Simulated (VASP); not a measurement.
A run of VASP 6.6.1:

Contents of INCAR:

```
SYSTEM = Cd4TeO3
PREC = Accurate
ENCUT = 600
EDIFF = 1E-6
ISMEAR = 0
SIGMA = 0.15
LREAL = .FALSE.
LASPH = .TRUE.
NELM = 120
ALGO = Normal
ISIF = 2
LWAVE = .FALSE.
LCHARG = .FALSE.
GGA = PE
NBANDS = 46
GGA_COMPAT = .FALSE.
```

The input KPOINTS:

```
Automatic mesh
0
G
  2 2 3
  0 0 0
```

File POSCAR:

```
Cd4TeO3
1.0
    3.7025533511     -5.1300892432      0.0000000000
    3.7025533511      5.1300892432      0.0000000000
    0.0000000000      0.0000000000      3.6392372623
Cd Te O
4 1 3
Direct
    0.2310387995      0.7689612005      0.0000000000
    0.7909125713      0.7909125713      0.5000000000
    0.2090874287      0.2090874287      0.5000000000
    0.7689612005      0.2310387995      0.0000000000
    0.5000000000      0.5000000000      0.0000000000
    0.0000000000      0.5000000000      0.5000000000
    0.5000000000      0.0000000000      0.5000000000
    0.0000000000      0.0000000000      0.0000000000
```

Potentials or basis: VASP PAW PBE potentials, release 64 (Cd, Te, O).

The run is started by

```bash
$ cat potpaw_PBE.64/Cd/POTCAR potpaw_PBE.64/Te/POTCAR potpaw_PBE.64/O/POTCAR > POTCAR
$ mpirun -np 1 vasp_std > vasp.out
```

Hardware: 1 thread of Intel(R) Xeon(R) Processor (Emerald Rapids), with other jobs on the host.

**Question.** How long does it take, and how much memory?

**Answer.** Wall time 57 s on 1 thread of Intel(R) Xeon(R) Processor (Emerald Rapids), with other jobs on the host, peak memory 0.3 GiB. Counts: scf iterations 15, k points 6.
